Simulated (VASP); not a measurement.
Here is a VASP 6.6.1 calculation.

Contents of INCAR:

```
  PREC = Accurate
  ENCUT = 600
  EDIFF = 1E-6
  ISMEAR = 0
  SIGMA = 0.15
  LREAL = False
  LASPH = True
  NELM = 120
  ALGO = Normal
  ISIF = 2
  LWAVE = False
  LCHARG = False
  GGA = PE
  NBANDS = 38
  GGA_COMPAT = False
```

The input KPOINTS:

```
regular mesh
0
Gamma
  4 4 4
```

POSCAR

```
ZrNb2N4
1.0
   -2.3645787053      2.3645787053      4.9836149301
    2.3645787053     -2.3645787053      4.9836149301
    2.3645787053      2.3645787053     -4.9836149301
Zr Nb N
1 2 4
Direct
    0.5000000000      0.5000000000      0.0000000000
    0.7500000000      0.2500000000      0.5000000000
    0.2500000000      0.7500000000      0.5000000000
    0.5936499470      0.5936499470      0.4687668589
    0.1248830880      0.1248830880      0.5312331411
    0.4063500530      0.8751169120      0.0000000000
    0.8751169120      0.4063500530      0.0000000000
```

Potentials or basis: VASP PAW PBE potentials, release 64 (Zr_sv, Nb_sv, N).

Run with:

```sh
$ cat potpaw_PBE.64/Zr_sv/POTCAR potpaw_PBE.64/Nb_sv/POTCAR potpaw_PBE.64/N/POTCAR > POTCAR
$ mpirun -np 1 vasp_std > vasp.out
```

(1) What does it give for the band gap on the k mesh?

(2) What does it give for the largest force?

(3) What does it give for the pressure?

Answers

(1) zero (bands 29 and 30 overlap by 0.95 eV).

(2) 0.030 eV/Å.

(3) -0.2 GPa.

Caveat: the k points lie up to 0.37 Å⁻¹ apart, too coarse for converged energies and pressures of a metal.

Time and hardware: the PBE single point behind this (7 atoms in its input) needed 2.4 min on one MPI rank of Intel Xeon 8481C. The host was shared with other jobs, which can slow a run.
